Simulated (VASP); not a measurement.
Wanted: the native input for a VASP 6.6.1 run.

```
Task                   : single point
Functional             : PBE
Dispersion             : D3(BJ)
Potentials or basis    : VASP PAW PBE potentials, release 64 (Si, F_h)
Cutoff                 : 1010 eV
k mesh                 : 1 × 1 × 1
Occupations            : gaussian, width 0.005 eV
Spin                   : collinear spin
Starting moments       : [1.0, 0.0] μB
Dipole correction      : no
Further INCAR settings : ALGO = Normal; EDIFF = 1e-06; NBANDS = 16; ISYM = 0; NELMDL = -8
```

The structure of SiF lies in POSCAR:

```
SiF
1.0
   15.0000000000      0.0000000000      0.0000000000
    0.0000000000     15.5000000000      0.0000000000
    0.0000000000      0.0000000000     16.0000000000
Si F
1 1
Direct
    0.4846731044      0.4990179373      0.4512122599
    0.5153268956      0.5009820627      0.5487877401
```

The input as run:

INCAR

```
  PREC = Accurate
  ENCUT = 1010
  EDIFF = 1E-6
  ISMEAR = 0
  SIGMA = 0.005
  LREAL = F
  LASPH = T
  NELM = 200
  ALGO = Normal
  ISIF = 2
  LWAVE = F
  LCHARG = T
  ISPIN = 2
  MAGMOM = 1 0
  LORBIT = 11
  GGA = PE
  IVDW = 12
  LELF = T
  LVHAR = T
  NBANDS = 16
  ISYM = 0
  GGA_COMPAT = F
  NELMDL = -8
```

KPOINTS

```
Automatic mesh
0
Gamma
  1 1 1
```

Potentials or basis: VASP PAW PBE potentials, release 64 (Si, F_h).

Launch:

```bash
$ cat potpaw_PBE.64/Si/POTCAR potpaw_PBE.64/F_h/POTCAR > POTCAR
$ mpirun -np 1 vasp_gam > vasp.out
```

It gave:

- Largest force: 0.071 eV/Å
- Gap between the frontier levels: 0.28 eV
- Net moment: 1.00 μB per cell
- Site moments: Si +0.27; F +0.04 μB
- Valence electrons inside the program's atomic spheres: Si 1.54; F 4.50
- Dispersion energy per atom: -0.007 eV

Wall time 41 min on 1 thread of AMD EPYC 7R13 Processor (Zen 3), on a shared host, peak memory 9.1 GiB.
